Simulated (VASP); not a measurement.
Set up this calculation in VASP 6.6.1, as the native input.

| Quantity | Value |
| --- | --- |
| Task | relaxation of the atoms |
| Functional | PBEsol |
| Potentials or basis | VASP PAW PBE potentials, release 64 (Co) |
| Cutoff | 520 eV |
| k mesh | 12 × 12 × 1 |
| Occupations | gaussian, width 0.1 eV |
| Spin | collinear spin, ferromagnetic start |
| Starting moments | [1.8, 1.8, 1.8, 1.8] μB |
| Dipole correction | yes |
| Atoms held fixed (from 0) | [0, 1] |
| Further INCAR settings | ALGO = Normal; EDIFF = 1e-07; IBRION = 2; EDIFFG = -0.03; NSW = 90 |

The structure of Co lies in POSCAR:

```
Co
1.0
    2.4564188984      0.0000000000      0.0000000000
   -1.2282094492      2.1273211683      0.0000000000
    0.0000000000      0.0000000000     22.9542611580
Co
4
Selective dynamics
Direct
    0.3333333333      0.6666666667      0.3703016160  F F F
    0.6666666667      0.3333333333      0.4567687884  F F F
    0.3333333333      0.6666666667      0.5432312116  T T T
    0.6666666667      0.3333333333      0.6296983840  T T T
```

The input as run:

INCAR

```
SYSTEM = Co
PREC = Accurate
ENCUT = 520
EDIFF = 1E-7
ISMEAR = 0
SIGMA = 0.1
LREAL = .False.
LASPH = .True.
NELM = 150
ALGO = Normal
ISIF = 2
LWAVE = .False.
LCHARG = .False.
ISPIN = 2
MAGMOM = 1.8 1.8 1.8 1.8
LORBIT = 11
LMAXMIX = 4
LDIPOL = .True.
IDIPOL = 3
DIPOL = 0.5 0.5 0.500
GGA = PS
IBRION = 2
NSW = 90
EDIFFG = -0.03
KPAR = 2
```

KPOINTS

```
Automatic mesh
0
Gamma
  12 12 1
  0 0 0
```

Potentials or basis: VASP PAW PBE potentials, release 64 (Co).

Command:

```console
$ cat potpaw_PBE.64/Co/POTCAR > POTCAR
$ mpirun -np 2 vasp_std > vasp.out
```

Results of the run:

```yaml
Energy_gained_by_relaxing: 4.7 meV/atom
Ionic_steps: 3
Net_moment: 6.66 μB per cell
Site_moments: Co +1.71, +1.65, +1.64, +1.69 μB
Valence_electrons_inside_the_program's_atomic_spheres: Co 8.17, 8.34, 8.38, 8.21
```

It took 7 min on 2 MPI ranks on Intel(R) Xeon(R) Platinum 8488C (Sapphire Rapids), on a shared host, peak memory 0.31 GiB a rank.
